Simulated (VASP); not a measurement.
Input of a VASP 6.6.1 run:

Contents of INCAR:

```
SYSTEM = Au
PREC = Accurate
ENCUT = 500
EDIFF = 1E-6
ISMEAR = 0
SIGMA = 0.1
LREAL = .FALSE.
LASPH = .TRUE.
NELM = 120
ALGO = Normal
ISIF = 2
LWAVE = .FALSE.
LCHARG = .FALSE.
NBANDS = 12
GGA_COMPAT = .FALSE.
```

Contents of KPOINTS:

```
Automatic mesh
0
G
  18 18 18
  0 0 0
```

Contents of POSCAR:

```
Au
1.0
    0.0000000000      2.0638382245      2.0638382245
    2.0638382245      0.0000000000      2.0638382245
    2.0638382245      2.0638382245      0.0000000000
Au
1
Direct
    0.0000000000      0.0000000000      0.0000000000
```

Potentials or basis: VASP PAW LDA potentials, release 64 (Au).

Launch:

```sh
$ cat potpaw_LDA.64/Au/POTCAR > POTCAR
$ mpirun -np 1 vasp_std > vasp.out
```

Problem. What does it give for the band gap on the k mesh?

Solution. Zero (an odd number of electrons rules out a gap without spin polarisation).

Problem. Predict the pressure.

Solution. -9.2 GPa.

Caveat: the cell stands under tension; spin-orbit coupling is left out, which moves the levels of the heavy elements.

Cost: the LDA single point behind this took 32 s of wall time on one MPI rank of Intel Xeon 8481C. The host was shared with other jobs.
